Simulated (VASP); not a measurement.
**Hf8O17 (a cell with a defect): single point with PBE**

System: Hf8O17 (a cell with a defect).

```
CELL_PARAMETERS angstrom
-3.60477 3.60477 5.26471
3.60477 -3.60477 5.26471
3.60477 3.60477 -5.26471
ATOMIC_POSITIONS crystal
Hf 0.01893 0.99450 0.54440
Hf 0.02145 0.54844 0.03174
Hf 0.53938 0.05362 0.05137
Hf 0.54619 0.50249 0.57534
Hf 0.04490 0.00527 0.03078
Hf 0.01538 0.50574 0.53312
Hf 0.49846 0.00861 0.54331
Hf 0.55172 0.53568 0.05628
O 0.95658 0.29083 0.61672
O 0.12357 0.91009 0.29241
O 0.61918 0.41082 0.29225
O 0.50789 0.81682 0.68556
O 0.38792 0.16843 0.79186
O 0.34487 0.68159 0.14407
O 0.86631 0.18629 0.15341
O 0.89236 0.66618 0.79071
O 0.23122 0.46497 0.28555
O 0.17980 0.86793 0.78437
O 0.68195 0.36436 0.78607
O 0.68572 0.84565 0.14394
O 0.40141 0.12795 0.28756
O 0.32543 0.47439 0.67698
O 0.78990 0.93778 0.61177
O 0.90698 0.61892 0.28268
O 0.11483 0.26938 0.00968
```

```
Program                : VASP 6.6.1
Task                   : single point
Functional             : PBE
Potentials or basis    : VASP PAW PBE potentials, release 64 (Hf_pv, O)
Cutoff                 : 520 eV
k mesh                 : 1 × 1 × 1
Occupations            : fermi-dirac, width 0.01 eV
Spin                   : no spin polarisation
Dipole correction      : no
Further INCAR settings : ALGO = Normal; EDIFF = 1e-06; NBANDS = 109
```

```
Pressure      : 0.9 GPa
Largest force : 0.268 eV/Å
```

Forces in eV/Å, atoms in the order of the input:
```
Hf  -0.005 -0.008 -0.057
Hf  -0.015  0.048 -0.004
Hf  -0.033 -0.024  0.052
Hf   0.000 -0.041 -0.049
Hf  -0.024  0.008  0.042
Hf  -0.012  0.000 -0.030
Hf   0.013  0.002 -0.048
Hf   0.001 -0.013  0.052
O   -0.041  0.031  0.053
O   -0.034  0.024 -0.009
O   -0.042  0.013 -0.016
O   -0.002  0.015  0.022
O   -0.037  0.037  0.010
O   -0.018  0.036 -0.037
O   -0.003  0.047 -0.026
O    0.022  0.041 -0.029
O    0.212  0.133  0.096
O    0.018 -0.027 -0.003
O    0.020 -0.033  0.070
O    0.033 -0.030 -0.039
O    0.024 -0.026 -0.013
O    0.035 -0.007  0.025
O    0.034 -0.033  0.059
O    0.027 -0.028 -0.022
O   -0.175 -0.166 -0.099
```

Stress tensor (GPa, compression positive):
```
-1.33  2.32  1.84
 2.32  4.03 -0.35
 1.84 -0.35  0.10
```

Levels at points of the mesh, in eV from the Fermi level:
| k point | band 88 | band 89 | band 90 | band 91 | band 92 | band 93 | band 94 | band 95 |
| --- | --- | --- | --- | --- | --- | --- | --- | --- |
| (0.00, 0.00, 0.00) | -0.69 | -0.54 | -0.43 | -0.30 | 3.35 | 4.17 | 4.49 | 4.62 |

Run time: 110 s on 1 thread of Intel Xeon 8481C, with other jobs on the host, peak memory 0.41 GiB.

Caveat: the k points lie up to 1.06 Å⁻¹ apart, too coarse for converged energies, forces and pressures; spin-orbit coupling is left out, which moves the levels of the heavy elements.
